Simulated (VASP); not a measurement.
Here is a VASP 6.6.1 calculation.

The input INCAR:

```
SYSTEM = Cr
  PREC = Accurate
  ENCUT = 600
  EDIFF = 1E-6
  ISMEAR = 0
  SIGMA = 0.1
  LREAL = .False.
  LASPH = .True.
  NELM = 60
  ALGO = Normal
  ISIF = 4
  LWAVE = .False.
  LCHARG = .False.
  GGA = PS
  IBRION = 2
  NSW = 50
  EDIFFG = -0.01
```

KPOINTS

```
regular mesh
0
Gamma
  18 18 10
  0 0 0
```

Contents of POSCAR:

```
Cr
1.0
    2.3834999685      0.0000000000      0.0000000000
   -1.1917499843      2.0641715226      0.0000000000
    0.0000000000      0.0000000000      4.2477976837
Cr
2
Direct
    0.3333333333      0.6666666667      0.2500000000
    0.6666666667      0.3333333333      0.7500000000
```

Potentials or basis: VASP PAW PBE potentials, release 64 (Cr_pv).

The run is started by

```console
$ cat potpaw_PBE.64/Cr_pv/POTCAR > POTCAR
$ mpirun -np 1 vasp_std > vasp.out
```

Question: What does it give for the band gap on the k mesh?

Answer: Zero (bands 12 and 13 overlap by 1.52 eV).

Final structure:
```yaml
crystal:
  lattice:
    - [2.38540, 0.00000, 0.00000]
    - [-1.19270, 2.06582, 0.00000]
    - [0.00000, 0.00000, 4.24104]
  atoms:
    - { symbol: Cr, position: [0.33333, 0.66667, 0.25000] }
    - { symbol: Cr, position: [0.66667, 0.33333, 0.75000] }
```

Caveat: the run has no spin polarisation. Spin polarisation is off, so any magnetic state and its effect on volume and gap are missing.

The PBEsol cell relaxation behind this (2 atoms in its input) took 1.7 min (wall time) on one MPI rank of Intel Xeon Platinum 8488C (Sapphire Rapids). The host was shared, so the time is rough.
